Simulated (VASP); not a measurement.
# Lu: single point with RPBE

Crystal: Lu.

```xyz
4
Lattice="3.4840 0.0000 0.0000 -1.7420 3.0172 0.0000 0.0000 0.0000 11.1639" Properties=species:S:1:pos:R:3 pbc="T T T"
Lu    0.0000    0.0000    0.0000
Lu    0.0000    0.0000    5.5820
Lu    0.0000    2.0115    2.7910
Lu    1.7420    1.0057    8.3729
```

| Quantity | Value |
| --- | --- |
| Program | VASP 6.6.1 |
| Task | single point |
| Functional | RPBE |
| Potentials or basis | VASP PAW PBE potentials, release 64 (Lu) |
| Cutoff | 600 eV |
| k mesh | 12 × 12 × 4 |
| Occupations | fermi-dirac, width 0.1 eV |
| Spin | no spin polarisation |

| Item | Value |
| --- | --- |
| Pressure | 1.9 GPa |
| Band gap on the k mesh | zero (bands 50 and 51 overlap by 1.56 eV) |

Levels at points of the mesh, in eV from the Fermi level:
| k point | band 46 | band 47 | band 48 | band 49 | band 50 | band 51 | band 52 | band 53 | band 54 | band 55 |
| --- | --- | --- | --- | --- | --- | --- | --- | --- | --- | --- |
| (0.00, 0.00, 0.00) | -4.44 | -4.43 | -2.47 | 0.40 | 1.04 | 1.09 | 2.06 | 2.06 | 2.14 | 2.14 |
| (0.50, 0.00, 0.00) | -2.15 | -1.67 | -1.59 | -0.58 | -0.42 | -0.37 | 0.26 | 1.04 | 1.29 | 1.71 |
| (0.00, 0.00, 0.50) | -4.89 | -3.08 | -3.08 | 0.47 | 0.47 | 1.97 | 1.97 | 2.20 | 2.20 | 2.21 |
| (0.50, 0.00, 0.50) | -2.26 | -1.75 | -1.75 | -0.54 | -0.54 | 0.00 | 0.00 | 1.37 | 1.37 | 1.83 |

Wall time 14 min on 1 thread of AMD EPYC 9755 128-Core Processor (shared host), peak memory 0.45 GiB.

Caveat: the PAW data sets were made with another functional, which shifts forces and pressure a little; spin-orbit coupling is left out, which moves the levels of the heavy elements.
